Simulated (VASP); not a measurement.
# InGa15As15 (a cell with a defect) in VASP: a series of runs, part 2 of 2

VASP 6.6.1. Earlier steps stand in the parts before.

## (3) Single point, PBE, collinear spin

The input, INCAR:

```
SYSTEM = InGa15As15
PREC = Accurate ; ENCUT = 400
EDIFF = 1E-6 ; ISMEAR = -1
SIGMA = 0.01 ; LREAL = Auto
LASPH = .TRUE. ; NELM = 200
ALGO = Normal ; ISIF = 2
LWAVE = .FALSE. ; LCHARG = .FALSE.
ISPIN = 2 ; MAGMOM = 0 0 0.1 0.02 0.02 0 0 0.02 0 0 0 0 0 0 0.01 0.02 0.02 0.03 0.01 0.04 0 0.01 0.03 0.03 0.01 0 0.02 0.01 0.03 0.03 0.02
LORBIT = 11 ; NUPDOWN = 1.0
GGA = PE ; NBANDS = 166
GGA_COMPAT = .FALSE.
```

The input, KPOINTS:

```
Automatic mesh
0
Gamma
  1 1 1
  0.25 0.25 0.25
```

The input, POSCAR:

```
InGa15As15
1.0
   -5.6649742000      5.6649742000     -5.6649742000
    5.6649742000      5.6649742000      5.6649742000
    5.6649742000     -5.6649742000     -5.6649742000
Ga In As
15 1 15
Direct
    0.0050736330      0.0003390130      0.0163177266
    0.0041418547      0.2338607297      0.7456673854
    0.0033188148      0.4537538759      0.5003574421
    0.0000295677      0.7548910814      0.2800660593
    0.2208064778     -0.0247322397      0.7211887214
    0.2492497671      0.5073910134      0.2498375897
    0.2612358764      0.7572586121      0.0059087648
    0.4892777799      0.0272731163      0.5005743009
    0.5054131579      0.2489435874      0.2335024756
    0.4894676308      0.4846743168     -0.0151730612
    0.4999588524      0.7580162501      0.7513938016
    0.7592638286     -0.0105656262      0.2557053128
    0.7559431603      0.2520322158     -0.0047907544
    0.7727180823      0.5160647510      0.7676302392
    0.7358082054      0.7430327750      0.5004857745
    0.3205672146      0.2070118872      0.5005586786
   -0.0138034168     -0.0158158708      0.7562965600
   -0.0003051205      0.4951116106      0.2603688822
    0.0210334585      0.7622746984      0.0327266274
    0.0369248813      0.1773437909      0.5006434981
    0.2618052524      0.2574361239      0.2414074542
    0.2463240698      0.4962796653     -0.0071251869
    0.2397559904      0.7349954921      0.7406750414
    0.5146433853      0.0075450476      0.2521886154
    0.4889625093      0.2302147290     -0.0314394194
    0.5211525059      0.5165593693      0.7597132569
    0.4900553651      0.7678945828      0.5006795971
    0.7539709537      0.0040876620      0.0082331355
    0.7630940314      0.2558615360      0.7488816101
    0.7557859663      0.4943777149      0.5004877163
    0.7303507225      0.7288701332      0.2448027919
```

Potentials or basis: VASP PAW PBE potentials, release 64 (Ga_d, In_d, As).

Run with:

```sh
$ cat potpaw_PBE.64/Ga_d/POTCAR potpaw_PBE.64/In_d/POTCAR potpaw_PBE.64/As/POTCAR > POTCAR
$ mpirun -np 1 vasp_std > vasp.out
```

OUTCAR:

```text
SYSTEM = InGa15As15
   PREC = Accurate
   ENCUT = 400
   EDIFF = 1E-6
   ISMEAR = -1
   LREAL = Auto
   LASPH = .TRUE.
   NELM = 200
   ISIF = 2
   ISPIN = 2
   LORBIT = 11
   NUPDOWN = 1.0
   GGA = PE

 ion  position               nearest neighbor table
   1  0.005  0.000  0.016-  21 2.43  17 2.44  19 2.45  28 2.45
   2  0.004  0.234  0.746-  20 2.44  17 2.44  29 2.46  22 2.46
   3  0.003  0.454  0.500-  18 2.51  23 2.51  30 2.59  20 2.84
   4  0.000  0.755  0.280-  31 2.46  18 2.49  19 2.53
   5  0.221  0.975  0.721-  17 2.46  23 2.49  25 2.53
   6  0.249  0.507  0.250-  18 2.45  27 2.47  21 2.47  22 2.48
   7  0.261  0.757  0.006-  24 2.45  23 2.47  19 2.47  22 2.47
   8  0.489  0.027  0.501-  29 2.48  24 2.48  27 2.55  16 2.79
   9  0.505  0.249  0.234-  21 2.45  24 2.46  25 2.49  30 2.50
  10  0.489  0.485  0.985-  26 2.43  31 2.44  25 2.45  22 2.45
  11  0.500  0.758  0.751-  23 2.45  27 2.47  26 2.47  28 2.48
[... 18 lines left out ...]
  30  0.756  0.494  0.500-   9 2.50  14 2.50  15 2.51   3 2.59
  31  0.730  0.729  0.245-  12 2.44  10 2.44  15 2.45   4 2.46

  LATTYP: Found a body centered cubic cell.
 ALAT       =    11.3299484000

  Lattice vectors:

 A1 = (  -5.6649742000,   5.6649742000,  -5.6649742000)
 A2 = (   5.6649742000,   5.6649742000,   5.6649742000)
 A3 = (   5.6649742000,  -5.6649742000,  -5.6649742000)

[... 559 lines left out ...]
  energy-cutoff  :      400.00
  volume of cell :      727.20
      direct lattice vectors                 reciprocal lattice vectors
    -5.664974200  5.664974200 -5.664974200     0.000000000  0.088261655 -0.088261655
     5.664974200  5.664974200  5.664974200     0.088261655  0.088261655  0.000000000
     5.664974200 -5.664974200 -5.664974200     0.088261655  0.000000000 -0.088261655

 POSITION                                       TOTAL-FORCE (eV/Angst)
 -----------------------------------------------------------------------------------
      0.06562     -0.06178     -0.11926        -0.074340      0.032877     -0.001272
      5.52554     -2.87591     -2.92283         0.117007     -0.054442     -0.072527
      5.38622     -0.24521     -0.28281        -0.175525     -0.026042     -0.181060
      5.86284      2.69004      2.68970        -0.035557      0.013381     -0.247691
      8.35952      2.69021      0.18849        -0.245078      0.012835     -0.032606
      2.87769      2.87103      0.04704        -0.007417     -0.029293     -0.044992
[... 23 lines left out ...]
      1.35438      4.24689     -4.31612        -0.079233      0.021338     -0.074050
      1.37841      6.87965     -1.39519        -0.015966      0.112219     -0.100437
 -----------------------------------------------------------------------------------
    total drift:                               -0.037605      0.012035     -0.043211

  FREE ENERGIE OF THE ION-ELECTRON SYSTEM (eV)
  ---------------------------------------------------
  free  energy   TOTEN  =      -121.5633284386 eV

  energy  without entropy=     -121.5633284386  energy(sigma->0) =     -121.56332844

 total charge

# of ion       s       p       d       tot
------------------------------------------
    1        0.875   0.811   9.997  11.683
    2        0.874   0.800   9.998  11.673
    3        0.899   0.651   9.970  11.520
    4        0.930   0.647   9.968  11.545
    5        0.930   0.647   9.968  11.545
    6        0.874   0.783   9.992  11.648
[... 23 lines left out ...]
   30        1.211   1.549   0.026   2.786
   31        1.209   1.607   0.032   2.848
--------------------------------------------------
tot         32.322  35.717 160.112 228.151

 magnetization (x)

# of ion       s       p       d       tot
------------------------------------------
    1        0.000   0.007   0.002   0.009
    2       -0.001   0.004   0.002   0.005
    3        0.004  -0.001   0.001   0.003
    4        0.024   0.044   0.001   0.069
    5        0.024   0.044   0.001   0.068
    6       -0.000   0.003   0.001   0.004
[... 23 lines left out ...]
   30        0.001   0.001   0.000   0.002
   31        0.002   0.028   0.001   0.030
--------------------------------------------------
tot          0.098   0.441   0.031   0.569
```

stdout:

```text
POSCAR found type information on POSCAR GaInAs
 POSCAR found :  3 types and      31 ions
 scaLAPACK will be used
 LDA part: xc-table for (Slater+PW92), standard interpolation
 POSCAR, INCAR and KPOINTS ok, starting setup
 FFT: planning ... GRIDC
 FFT: planning ... GRID_SOFT
 FFT: planning ... GRID
 WAVECAR not read
 entering main loop
```

It took 15 min on 1 thread of Intel Xeon 8259CL, shared host; peak memory 0.8 GiB.

What came out:

```
Free energy                                           : -121.5633 eV
Pressure                                              : 1.7 GPa
Largest force                                         : 1.818 eV/Å
Net moment                                            : 1.00 μB per cell
Site moments                                          : Ga +0.01, +0.00, +0.07, +0.04 (each value once); In +0.04; As +0.03, +0.02, +0.00, +0.01 (each value once) μB
Valence electrons inside the program's atomic spheres : Ga 11.68, 11.67, 11.52, 11.54, 11.65, 11.58, 11.64 (each value once); In 11.40; As 2.85, 2.82, 2.78, 2.83, 2.81, 2.79 (each value once)
```

Forces on the atoms (eV/Å):
```
Ga  -0.074  0.033 -0.001
Ga   0.117 -0.054 -0.073
Ga  -0.176 -0.026 -0.181
Ga  -0.036  0.013 -0.248
Ga  -0.245  0.013 -0.033
Ga  -0.007 -0.029 -0.045
Ga   0.001 -0.052 -0.018
Ga  -0.052 -0.009 -0.051
Ga  -0.002 -0.007 -0.010
Ga   0.000  0.031 -0.074
Ga  -0.044 -0.029 -0.006
Ga  -0.082 -0.065  0.120
Ga  -0.018 -0.052  0.004
Ga  -0.010 -0.010 -0.002
Ga  -0.044  0.017 -0.044
In  -0.027 -0.234 -0.027
As  -0.099  0.116 -0.018
As  -0.084 -0.088 -0.067
As   0.010 -0.042 -0.034
As   1.187  0.704  1.183
As  -0.003 -0.061 -0.051
As   0.029 -0.015 -0.090
As  -0.064 -0.084 -0.086
As  -0.006 -0.031  0.040
As  -0.040 -0.041  0.007
As  -0.050 -0.065  0.002
As  -0.046 -0.020 -0.037
As  -0.082 -0.018  0.021
As   0.042 -0.028 -0.005
As  -0.079  0.021 -0.074
As  -0.016  0.112 -0.100
```

Caveat: the k points lie up to 0.78 Å⁻¹ apart; the total moment is fixed, so each spin has its own Fermi level and the state may be an excited one.
